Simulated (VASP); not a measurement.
A run of VASP 6.6.1:

The input INCAR:

```
ALGO = Normal
DIPOL = 0.5 0.5 0.355
EDIFF = 1E-6
ENCUT = 400
GGA = PS
GGA_COMPAT = False
IDIPOL = 3
ISIF = 2
ISMEAR = 0
LASPH = True
LCHARG = False
LDIPOL = True
LREAL = False
LWAVE = False
NBANDS = 20
NELM = 120
NELMDL = -8
PREC = Accurate
SIGMA = 0.04
```

Contents of KPOINTS:

```
k-points
0
Gamma
  12 12 1
```

Contents of POSCAR:

```
WSeS
1.0
    3.2428197946      0.0000000000      0.0000000000
   -1.6214098973      2.8083643220      0.0000000000
    0.0000000000      0.0000000000     26.4000000000
S W Se
1 1 1
Direct
    0.6666666667      0.3333333333      0.2955973204
    0.3333333333      0.6666666667      0.3531875096
    0.6666666667      0.3333333333      0.4172825473
```

Potentials or basis: VASP PAW PBE potentials, release 64 (S, W_sv, Se).

Run with:

```console
$ cat potpaw_PBE.64/S/POTCAR potpaw_PBE.64/W_sv/POTCAR potpaw_PBE.64/Se/POTCAR > POTCAR
$ mpirun -np 1 vasp_std > vasp.out
```

Hardware: 1 thread of Intel Xeon 8481C, with other jobs on the host.

**Question.** How long does it take, and how much memory?

**Answer.** Run time: 4.7 min on 1 thread of Intel Xeon 8481C, with other jobs on the host, peak memory 0.33 GiB. Counts: scf iterations 27, k points 19.
